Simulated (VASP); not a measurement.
Write the native input for VASP 6.6.1 that does the following.

```yaml
Task: single point
Functional: LDA
Potentials_or_basis: VASP PAW LDA potentials, release 64 (W_sv, S)
Cutoff: 500 eV
k_mesh: 10 × 10 × 3
Occupations: fermi-dirac, width 0.01 eV
Spin: no spin polarisation
Dipole_correction: no
Further_INCAR_settings: ALGO = Normal; EDIFF = 1e-06; NBANDS = 35
```

The structure of WS2 lies in POSCAR:

```
WS2
1.0
    3.1270831548     -0.0000000283      0.0000000000
   -1.5635415528      2.7081334660      0.0000000000
    0.0000000000      0.0000000000     12.1647637133
W S
2 4
Direct
    0.3341638970      0.6658361028      0.2499999999
    0.6658361028      0.3341638970      0.7499999998
    0.3339419862      0.6662449873      0.6193501714
    0.6662449873      0.3339419861      0.1193501716
    0.3337550125      0.6660580136      0.8806498282
    0.6660580136      0.3337550125      0.3806498283
```

One way to write it, as run:

INCAR

```
  PREC = Accurate
  ENCUT = 500
  EDIFF = 1E-6
  ISMEAR = -1
  SIGMA = 0.01
  LREAL = False
  LASPH = True
  NELM = 120
  ALGO = Normal
  ISIF = 2
  LWAVE = False
  LCHARG = True
  GGA = CA
  LELF = True
  LVHAR = True
  NBANDS = 35
  GGA_COMPAT = False
```

KPOINTS

```
Automatic mesh
0
Gamma
  10 10 3
```

Potentials or basis: VASP PAW LDA potentials, release 64 (W_sv, S).

Launch:

```sh
$ cat potpaw_LDA.64/W_sv/POTCAR potpaw_LDA.64/S/POTCAR > POTCAR
$ mpirun -np 1 vasp_std > vasp.out
```

Results of the run:

| Item | Value |
| --- | --- |
| Pressure | -2.7 GPa |
| Largest force | 0.515 eV/Å |
| Band gap on the k mesh | 0.89 eV (least direct gap 2.23 eV) |

Caveat: spin-orbit coupling is left out, which moves the levels of the heavy elements.

Run time: 4.3 min on 1 thread of Intel Xeon 8259CL, with other jobs on the host, peak memory 0.34 GiB.
